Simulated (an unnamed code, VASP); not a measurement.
## Al5Cl: VASP beside the unnamed code

```
CELL_PARAMETERS angstrom
3.00737 0.00000 0.00000
0.00000 3.00737 0.00000
0.00000 0.00000 11.74300
ATOMIC_POSITIONS crystal
Al 0.50000 0.50000 0.33719
Al 0.50000 0.50000 0.66281
Al 0.00000 0.00000 0.17837
Al 0.00000 0.00000 0.82163
Al 0.00000 0.00000 0.50000
Cl 0.50000 0.50000 0.00000
```

Change from the starting cell: species swapped into the Hf5Pb type (P4/mmm, No. 123).

Alike in both runs: task relaxation of cell and atoms; functional PBE; k mesh 12 × 12 × 4; occupations gaussian, width 0.1 eV; no spin polarisation.

```csv
,VASP,unnamed code
version,VASP 6.6.1,unnamed code
potentials or method,"VASP PAW PBE potentials, release 64 (Al, Cl)","scalar-relativistic, plane waves, PAW"
plane-wave cutoff (eV),600,420
valence electrons in the cell,22,22
```

|  | VASP | unnamed code | unnamed code less VASP |
| --- | --- | --- | --- |
| gap on the k mesh at the Fermi level, each at its own relaxed structure (eV) | none | none | - |
| relaxed volume (Å³/atom) | 17.70 | 17.70 | 0.000 |
| relaxed length of the cell vector where the two differ most in proportion (Å) | 3.007 | 3.007 | 0.0000 |

A gap of «none» marks a metal or a gap that the smearing closes.

Noted on VASP's run: the relaxation stopped at its first step, so nothing moved; too few bands were computed for a metal, which touches its energy and stress.

Time and hardware:

|  | VASP | unnamed code |
| --- | --- | --- |
| wall time | not given | 45 s |
| run on | 1 core | 1 thread |
| processor | Intel Xeon 8259CL | Intel Xeon at 2.5 GHz (Skylake/Cascade Lake) |
| launch command | `mpirun -np 1 vasp_std > vasp.out` | `dft run input.yaml --threads 1 --pin off --max-ram 2560MiB --backend cpu --events-out ev --progress --plain --runs-dir out` |

Each run was timed once on a host shared with other jobs, which can slow it. The unnamed code's time covers its whole relaxation, of 2 steps. The unnamed code was a development build.
